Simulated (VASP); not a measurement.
## Ta: single point with r2SCAN

Ta:

```
Ta
1.0
     2.90208    0.00000    0.00000
    -1.45104    2.51327    0.00000
     1.45104    0.83776    2.50325
Ta
1
Direct
  0.00000 0.00000 0.00000
```

```
Program                : VASP 6.6.1
Task                   : single point
Functional             : r2SCAN
Potentials or basis    : VASP PAW PBE potentials, release 64 (Ta_pv)
Cutoff                 : 550 eV
k mesh                 : 12 × 12 × 14
Occupations            : gaussian, width 0.1 eV
Spin                   : no spin polarisation
Dipole correction      : no
Further INCAR settings : ALGO = Normal; EDIFF = 1e-06; NBANDS = 12; ISYM = 0
```

| Item | Value |
| --- | --- |
| Pressure | 4.5 GPa |
| Band gap on the k mesh | zero (an odd number of electrons rules out a gap without spin polarisation) |

Stress tensor (GPa, compression positive):
```
 6.16 -0.04  0.20
-0.04  6.21  0.12
 0.20  0.12  1.03
```

Levels at points of the mesh, in eV from the Fermi level:
```csv
k point,band 3,band 4,band 5,band 6,band 7,band 8,band 9,band 10
"(0.00, 0.00, 0.00)",-34.60,-8.65,-0.14,0.85,0.85,3.98,3.98,11.64
"(0.50, 0.00, 0.00)",-35.01,-4.68,-3.63,3.08,6.26,6.91,7.16,11.36
"(0.00, 0.50, 0.00)",-34.80,-4.87,-0.22,0.83,0.84,5.89,6.76,11.30
"(0.50, 0.50, 0.00)",-34.80,-4.87,-0.22,0.83,0.84,5.89,6.76,11.30
"(0.00, 0.00, 0.50)",-34.71,-5.06,0.10,0.55,0.55,6.18,6.19,10.35
"(0.50, 0.00, 0.50)",-34.80,-4.87,-0.22,0.83,0.84,5.89,6.76,11.30
"(0.00, 0.50, 0.50)",-35.00,-4.68,-3.63,3.08,6.26,6.90,7.16,11.36
"(0.50, 0.50, 0.50)",-35.00,-4.68,-3.63,3.08,6.26,6.90,7.16,11.36
```

Wall time 17 min on 1 thread of Oxide Virtual Turin-like Processor, on a shared host, peak memory 0.31 GiB.

Caveat: the stress differs along the axes, from 1 to 6 GPa; the PAW data sets were made with another functional, which shifts forces and pressure a little; spin-orbit coupling is left out, which moves the levels of the heavy elements.
